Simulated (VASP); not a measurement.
Here is a VASP 6.6.1 calculation.

The input INCAR:

```
SYSTEM = Ge4S3
PREC = Accurate
ENCUT = 500
EDIFF = 1E-6
ISMEAR = 0
SIGMA = 0.2
LREAL = .FALSE.
LASPH = .TRUE.
NELM = 120
ALGO = Normal
ISIF = 2
LWAVE = .FALSE.
LCHARG = .TRUE.
GGA = PE
LELF = .TRUE.
LVHAR = .TRUE.
NBANDS = 46
GGA_COMPAT = .FALSE.
```

File KPOINTS:

```
regular mesh
0
G
  3 3 3
  0 0 0
```

POSCAR

```
Ge4S3
1.0
    3.0198793099      1.7435281304      6.2493081929
   -3.0198793099      1.7435281304      6.2493081929
    0.0000000000     -3.4870562670      6.2493081912
Ge S
4 3
Direct
    0.4295267603      0.9606464088      0.4295267603
    0.4295267603      0.4295267603      0.9606464088
    0.9606464088      0.4295267603      0.4295267603
    0.5085495613      0.5085495613      0.5085495613
    0.9279454292      0.9279454292      0.9279454292
    0.6851062764      0.6851062764      0.6851062764
    0.3934580537      0.3934580537      0.3934580537
```

Potentials or basis: VASP PAW PBE potentials, release 64 (Ge_d, S).

Launch:

```sh
$ cat potpaw_PBE.64/Ge_d/POTCAR potpaw_PBE.64/S/POTCAR > POTCAR
$ mpirun -np 1 vasp_std > vasp.out
```

**Question.** Estimate the largest force.

**Answer.** 0.100 eV/Å.

**Question.** Estimate the pressure.

**Answer.** 0.1 GPa.

Forces in eV/Å, atoms in the order of the input:
```
Ge   0.028 -0.016 -0.006
Ge   0.000  0.032 -0.006
Ge  -0.028 -0.016 -0.006
Ge   0.000  0.000 -0.066
S    0.000  0.000  0.001
S    0.000  0.000 -0.017
S    0.000  0.000  0.100
```

Caveat: the k points lie up to 0.42 Å⁻¹ apart.

Run time: the PBE single point behind this (7 atoms in its input) needed 94 s of wall time on one MPI rank of Intel Xeon (Emerald Rapids). The host was shared with other jobs.
